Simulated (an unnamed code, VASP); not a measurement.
Al2Ru in VASP and in the unnamed code

File INCAR:

```
SYSTEM = Al2Ru
  PREC = Accurate
  ENCUT = 520
  EDIFF = 1E-6
  ISMEAR = 0
  SIGMA = 0.03
  LREAL = .FALSE.
  LASPH = .TRUE.
  NELM = 60
  ALGO = Normal
  ISIF = 2
  LWAVE = .FALSE.
  LCHARG = .FALSE.
  GGA = CA
  NBANDS = 29
```

Contents of KPOINTS:

```
Automatic mesh
0
G
  10 10 10
  0 0 0
```

The input POSCAR:

```
Al2Ru
1.0
    0.0000000000      3.7883790305      4.1648508091
    2.4434604016      0.0000000000      4.1648508091
    2.4434604016      3.7883790305      0.0000000000
Al Ru
4 2
Direct
    0.0788992938      0.4211007062      0.0788992938
    0.4211007062      0.0788992938      0.4211007062
    0.1711007062      0.8288992938      0.1711007062
    0.8288992938      0.1711007062      0.8288992938
    0.7500000000      0.7500000000      0.7500000000
    0.5000000000      0.5000000000      0.5000000000
```

Input for the unnamed code:

```yaml
crystal:
  lattice:
    - [0.0, 3.7883790305, 4.1648508091]
    - [2.4434604016, 0.0, 4.1648508091]
    - [2.4434604016, 3.7883790305, 0.0]
  atoms:
    - { symbol: Al, position: [0.0788992938, 0.4211007062, 0.0788992938] }
    - { symbol: Al, position: [0.4211007062, 0.0788992938, 0.4211007062] }
    - { symbol: Al, position: [0.1711007062, 0.8288992938, 0.1711007062] }
    - { symbol: Al, position: [0.8288992938, 0.1711007062, 0.8288992938] }
    - { symbol: Ru, position: [0.75, 0.75, 0.75] }
    - { symbol: Ru, position: [0.5, 0.5, 0.5] }
basis:
  ecutwfc: 420
kpoints:
  mp_grid: { grid: [10, 10, 10] }
hamiltonian:
  xc: lda
  pseudopotentials: { kind: paw, paw: { folder: soft_1 } }
scf:
  occupations: { method: gaussian, width: 0.03 }
output:
  forces: true
  stress: true
  eigenvalues: true
```

Change from the starting cell: volume 12.851 Å^3 an atom, stretch along a over the lengths across it, relative to the relaxed cell 1.0947.

Alike in both runs: task single point; functional LDA; k mesh 10 × 10 × 10; occupations gaussian, width 0.03 eV; no spin polarisation.

```csv
,VASP,unnamed code
version,VASP 6.6.1,unnamed code
potentials or method,"VASP PAW LDA potentials, release 64 (Al, Ru_pv)","scalar-relativistic, plane waves, PAW"
plane-wave cutoff (eV),520,420
valence electrons in the cell,40,44
```

VASP gave:

```
gap on the k mesh at the Fermi level (eV)                     : 0.46
least direct gap on the mesh (eV)                             : 1.23
pressure (GPa)                                                : 10.0
traceless stress, the component that is largest in VASP (GPa) : -18.43
rms of the force components (eV/Å)                            : 0.132
```

Estimate the unnamed code's values.

gap on the k mesh at the Fermi level (eV): 0.46; least direct gap on the mesh (eV): 1.23; pressure (GPa): 9.5; traceless stress, the component that is largest in VASP (GPa): -18.38; rms of the force components (eV/Å): 0.138.

The unnamed code warns that its potentials were made for another functional, while VASP's fit it. LDA's correlation is that of Perdew and Zunger in VASP and of Perdew and Wang (1992) in the unnamed code. Atom by atom the forces differ by 0.006 eV/Å (rms over components). VASP's potentials hold 40 valence electrons a cell and the unnamed code's 44, so a difference there can come from the potentials and not from the codes.

How long it took:

|  | VASP | unnamed code |
| --- | --- | --- |
| wall time | not given | 10 s |
| run on | 1 core | 4 threads |
| processor | Intel Xeon Platinum 8559C (Emerald Rapids) | Arm Neoverse N1 |
| launch command | `mpirun -np 1 vasp_std > vasp.out` | `dft run input.yaml --threads 4 --pin off --max-ram 8192MiB --backend cpu --events-out ev --progress --plain --runs-dir out` |

Each time is that of a single run on a host shared with other jobs, which can slow it. A time includes anything else that the run computed. The unnamed code was a development build. These times show the scale of the cost.
